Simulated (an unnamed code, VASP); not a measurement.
## SiGe3: VASP beside the unnamed code

Contents of INCAR:

```
ALGO = Normal
EDIFF = 1E-6
ENCUT = 520
GGA = PE
GGA_COMPAT = F
ISIF = 2
ISMEAR = -1
KPAR = 4
LASPH = T
LCHARG = F
LNONCOLLINEAR = T
LORBIT = 11
LORBMOM = T
LREAL = F
LSORBIT = T
LWAVE = F
MAGMOM = 0 0 0 0 0 0 0 0 0 0 0 0
NBANDS = 60
NELM = 150
PREC = Accurate
SIGMA = 0.02
```

Contents of KPOINTS:

```
k-points
0
Gamma
  8 8 8
```

POSCAR

```
SiGe3
1.0
    1.9838896584      1.1453992283      6.4671923426
   -1.9838896584      1.1453992283      6.4671923426
    0.0000000000     -2.2907984566      6.4671923426
Si Ge
1 3
Direct
    1.0000856435      0.0000856435      0.0000856435
    0.5000462168      0.5000462168      0.5000462168
    0.3734068926      0.3734068926      0.3734068926
    0.8764612472      0.8764612472      0.8764612472
```

Input for the unnamed code:

```yaml
crystal:
  lattice:
    - [1.9838896584, 1.1453992283, 6.4671923426]
    - [-1.9838896584, 1.1453992283, 6.4671923426]
    - [0.0, -2.2907984566, 6.4671923426]
  atoms:
    - { symbol: Si, position: [1.0000856435, 8.56435e-05, 8.56435e-05] }
    - { symbol: Ge, position: [0.5000462168, 0.5000462168, 0.5000462168] }
    - { symbol: Ge, position: [0.3734068926, 0.3734068926, 0.3734068926] }
    - { symbol: Ge, position: [0.8764612472, 0.8764612472, 0.8764612472] }
kpoints:
  mp_grid: { grid: [8, 8, 8] }
  band_path:
    path:
      - [0.0, 0.0, 0.0]
      - [-0.5, -0.5, -0.5]
      - [-0.5, -0.1875784446, -0.8124215554]
      - [-0.1875784446, 0.1875784446, -0.5]
      - [0.0, 0.0, -0.5]
      - [0.0, 0.3437892223, -0.3437892223]
      - [-0.3437892223, 0.0, -0.6562107777]
      - [-0.5, 0.0, -0.5]
      - [0.0, 0.5, 0.5]
    npoints: 1
hamiltonian:
  xc: pbe
scf:
  occupations: { method: fermi_dirac, width: 0.02 }
  n_extra_bands: 10
magnetization:
  noncollinear: true
  spin_orbit: true
output:
  forces: true
  stress: true
  eigenvalues: true
```

Alike in both runs: task single point; functional PBE; k mesh 8 × 8 × 8; occupations fermi-dirac, width 0.02 eV; non-collinear spin, spin-orbit coupling.

```csv
,VASP,unnamed code
version,VASP 6.6.1,unnamed code
potentials or method,"VASP PAW PBE potentials, release 64 (Si, Ge_d)","plane waves, PAW"
plane-wave cutoff (eV),520,420
valence electrons in the cell,46,46
```

|  | VASP | unnamed code | unnamed code less VASP |
| --- | --- | --- | --- |
| pressure (GPa) | 2.6 | 2.6 | +0.05 |
| traceless stress, the component that is largest in VASP (GPa) | 0.11 | 0.10 | -0.006 |
| rms of the force components (eV/Å) | 0.024 | 0.023 | -0.0016 |

Atom by atom the forces differ by 0.002 eV/Å (rms over components). The functional is the same, so the differences come from potentials, cutoffs and numerics.

How long it took:

|  | VASP | unnamed code |
| --- | --- | --- |
| wall time | not given | 45 s |
| run on | 4 cores (one MPI rank each) | 2 threads |
| processor | AMD EPYC 9755 | Arm Neoverse V2 |
| launch command | `mpirun -np 4 vasp_ncl > vasp.out` | `dft run input.yaml --threads 2 --pin off --max-ram 2211MiB --backend cpu --events-out ev --progress --plain --runs-dir out` |

Each time is that of a single run on a shared host, so it is rough. A time includes anything else that the run computed. The unnamed code was a development build. These times show the scale of the cost.
